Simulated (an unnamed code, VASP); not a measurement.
**Cd3Se in VASP and in the unnamed code**

```xyz
4
Lattice="-2.0410 2.0410 6.0871 2.0410 -2.0410 6.0871 2.0410 2.0410 -6.0871" Properties=species:S:1:pos:R:3 pbc="T T T"
Cd    0.0000    0.0000    6.0871
Cd    2.0410    0.0000    3.0435
Cd    0.0000    2.0410    3.0435
Se    0.0000    0.0000    0.0000
```

Alike in both runs: task relaxation of cell and atoms; functional PBEsol; dispersion D3(BJ); k mesh 9 × 9 × 9; occupations fermi-dirac, width 0.05 eV; no spin polarisation.

|  | VASP | unnamed code |
| --- | --- | --- |
| version | VASP 6.6.1 | unnamed code |
| potentials or method | VASP PAW PBE potentials, release 64 (Cd, Se) | unnamed-code PAW |
| plane-wave cutoff (eV) | 600 | 420 |
| valence electrons in the cell | 42 | 76 |

The unnamed code gave:

```
gap on the k mesh at the Fermi level, each at its own relaxed structure (eV)  : none
relaxed volume (Å³/atom)                                                      : 21.64
relaxed length of the cell vector where the two differ most in proportion (Å) : 6.263
```

Problem. Which values does VASP return?

Solution. gap on the k mesh at the Fermi level, each at its own relaxed structure (eV): none; relaxed volume (Å³/atom): 21.75; relaxed length of the cell vector where the two differ most in proportion (Å): 6.268.

VASP's potentials were made for PBE, not for PBEsol. A gap of «none» marks a metal or a gap that the smearing closes. VASP's potentials hold 42 valence electrons a cell and the unnamed code's 76, so a difference there can come from the potentials and not from the codes.

Noted on the unnamed code's run: the plane-wave basis is chosen anew once the cell has moved, so the energies of steps on either side of that aren't comparable.

How long it took:

|  | VASP | unnamed code |
| --- | --- | --- |
| wall time | not given | 71 s |
| run on | 1 core | 2 threads |
| processor | Intel Xeon 6975P-C (Granite Rapids) | Arm Neoverse V1 |
| launch command | `mpirun -np 1 vasp_std > vasp.out` | `dft run input.yaml --threads 2 --pin off --max-ram 5632MiB --backend cpu --events-out ev --progress --plain --runs-dir out` |

Each run was timed once on a host shared with other jobs, which can slow it. The unnamed code's time covers its whole relaxation, of 6 steps. The unnamed code was a development build. These times show the scale of the cost.
